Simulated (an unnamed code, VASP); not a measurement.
# One calculation of TePdO, two programs

Contents of POSCAR:

```
TePdO
1.0
    3.5829981333      0.0000000000      0.0000000000
   -1.7914990667      3.1029674052      0.0000000000
    0.0000000000      0.0000000000     29.6027251312
Pd O Te
1 1 1
Direct
    0.0000000000      0.0000000000      0.3109476040
    0.3333333333      0.6666666667      0.3393902840
    0.6666666667      0.3333333333      0.2617403034
```

INCAR.step1

```
SYSTEM = TePdO
ALGO = Normal
DIPOL = 0.5 0.5 0.304
EDIFF = 1E-4
ENCUT = 520
GGA = PE
IDIPOL = 3
ISMEAR = -1
LASPH = .True.
LCHARG = .False.
LDIPOL = .True.
LREAL = .False.
LWAVE = .True.
NBANDS = 18
NELM = 100
PREC = Accurate
SIGMA = 0.02
```

INCAR.step2

```
SYSTEM = TePdO
ALGO = Normal
DIPOL = 0.5 0.5 0.304
EDIFF = 1E-7
ENCUT = 520
IDIPOL = 3
ISIF = 2
ISMEAR = -1
ISTART = 1
LASPH = .True.
LCHARG = .True.
LDIPOL = .True.
LELF = .True.
LMIXTAU = .True.
LREAL = .False.
LVACPOTAV = .True.
LVHAR = .True.
LWAVE = .False.
METAGGA = R2SCAN
NBANDS = 18
NELM = 100
PREC = Accurate
SIGMA = 0.02
```

The input KPOINTS:

```
k-points
0
Gamma
  12 12 1
  0 0 0
```

Input for the unnamed code:

```yaml
crystal:
  lattice:
    - [3.5829981333, 0.0, 0.0]
    - [-1.7914990667, 3.1029674052, 0.0]
    - [0.0, 0.0, 29.6027251312]
  atoms:
    - { symbol: Pd, position: [0.0, 0.0, 0.310947604] }
    - { symbol: O, position: [0.3333333333, 0.6666666667, 0.339390284] }
    - { symbol: Te, position: [0.6666666667, 0.3333333333, 0.2617403034] }
  periodic: [true, true, false]
kpoints:
  mp_grid: { grid: [12, 12, 1] }
  band_path:
    path:
      - [0.0, 0.0, 0.0]
      - [0.5, 0.0, 0.0]
      - [0.3333333333, 0.3333333333, 0.0]
      - [0.1666666667, 0.1666666667, 0.0]
      - [0.2666666667, 0.2666666667, 0.0]
    npoints: 1
hamiltonian:
  xc: r2scan
scf:
  occupations: { method: fermi_dirac, width: 0.02 }
  n_extra_bands: 4
output:
  forces: true
  stress: true
  eigenvalues: true
```

Alike in both runs: task single point; functional r2SCAN; k mesh 12 × 12 × 1; occupations fermi-dirac, width 0.02 eV; no spin polarisation.

|  | VASP | unnamed code |
| --- | --- | --- |
| version | VASP 6.6.1 | unnamed code |
| potentials or method | VASP PAW PBE potentials, release 64 (Pd, O, Te) | plane waves, PAW |
| plane-wave cutoff (eV) | 520 | 500 |
| valence electrons in the cell | 22 | 40 |

The unnamed code gave:

| Quantity | Value |
| --- | --- |
| rms of the force components (eV/Å) | 0.002 |

Which values does VASP return?

rms of the force components (eV/Å): 0.007.

VASP's potentials were made for PBE, not for r2SCAN. Atom by atom the forces differ by 0.009 eV/Å (rms over components). VASP's potentials hold 22 valence electrons a cell and the unnamed code's 40, so a difference there can come from the potentials and not from the codes.

Neither program's run includes spin-orbit coupling.

Run times:

|  | unnamed code | VASP |
| --- | --- | --- |
| wall time | 25 s | not given |
| run on | 4 threads | 1 core |
| processor | Arm Neoverse N1 | virtual AMD Turin |
| launch command | `dft run input.yaml --threads 4 --pin off --max-ram 5529MiB --backend cpu --events-out ev --progress --plain --runs-dir out` | `mpirun -np 1 vasp_std > vasp.out` |

Each time is that of a single run on a shared host, so it is rough. A run may also have computed things that aren't shown. The unnamed code was a development build. These times show the scale of the cost.
